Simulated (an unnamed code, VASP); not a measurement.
## One calculation of Al, two programs

The input INCAR:

```
SYSTEM = Al
ALGO = Normal ; EDIFF = 1E-6
ENCUT = 500 ; GGA = RP
GGA_COMPAT = .False. ; ISIF = 2
ISMEAR = -1 ; LASPH = .True.
LCHARG = .True. ; LELF = .True.
LREAL = .False. ; LVHAR = .True.
LWAVE = .False. ; NBANDS = 10
NELM = 120 ; PREC = Accurate
SIGMA = 0.1
```

File KPOINTS:

```
k-points
0
Gamma
  18 18 12
  0 0 0
```

Contents of POSCAR:

```
Al
1.0
   -3.1824697012      2.7888788641      1.3222984194
    2.7888788641     -3.1824697012      1.3222984194
    2.3121803497      2.3121803497     -2.0431607584
Al
2
Direct
    0.9895291984      0.0104708016      0.0000000000
    0.7604708016      0.2395291984      0.5000000000
```

Input for the unnamed code:

```yaml
crystal:
  lattice:
    - [-3.1824697012, 2.7888788641, 1.3222984194]
    - [2.7888788641, -3.1824697012, 1.3222984194]
    - [2.3121803497, 2.3121803497, -2.0431607584]
  atoms:
    - { symbol: Al, position: [0.9895291984, 0.0104708016, 0.0] }
    - { symbol: Al, position: [0.7604708016, 0.2395291984, 0.5] }
hamiltonian:
  xc: rpbe
  pseudopotentials:
    kind: paw
    paw:
      Al: "pseudopotentials/Al.paw"
basis:
  ecutwfc: 420
  fft_grid_basis: typed
kpoints:
  mp_grid: { grid: [18, 18, 12], shift: [0, 0, 0] }
magnetization:
  spin_polarized: false
scf:
  occupations: { method: fermi_dirac, width: 0.1 }
  lower_state_search: "off"
output:
  stress: true
```

Alike in both runs: task single point; functional RPBE; k mesh 18 × 18 × 12; occupations fermi-dirac, width 0.1 eV; no spin polarisation.

```csv
,VASP,unnamed code
version,VASP 6.6.1,unnamed code
potentials or method,"VASP PAW PBE potentials, release 64 (Al)","plane waves (420 eV) with PAW, scalar-relativistic"
plane-wave cutoff (eV),500,420
valence electrons in the cell,6,6
```

|  | VASP | unnamed code | unnamed code less VASP |
| --- | --- | --- | --- |
| pressure (GPa) | 11.3 | 11.6 | +0.21 |
| traceless stress, the component that is largest in VASP (GPa) | -0.37 | -0.38 | -0.010 |

VASP's potentials were made for PBE, not for RPBE. With one functional, cell and mesh, what is left measures potentials, basis and numerics.

How long it took:

|  | unnamed code | VASP |
| --- | --- | --- |
| wall time | 8.3 s | not given |
| run on | 2 threads | 1 core |
| processor | Arm Neoverse V1 | AMD EPYC 9755 |
| launch command | not recorded | `mpirun -np 1 vasp_std > vasp.out` |

Each run was timed once on a host shared with other jobs, which can slow it. A run may also have computed things that aren't shown. The unnamed code was a development build.
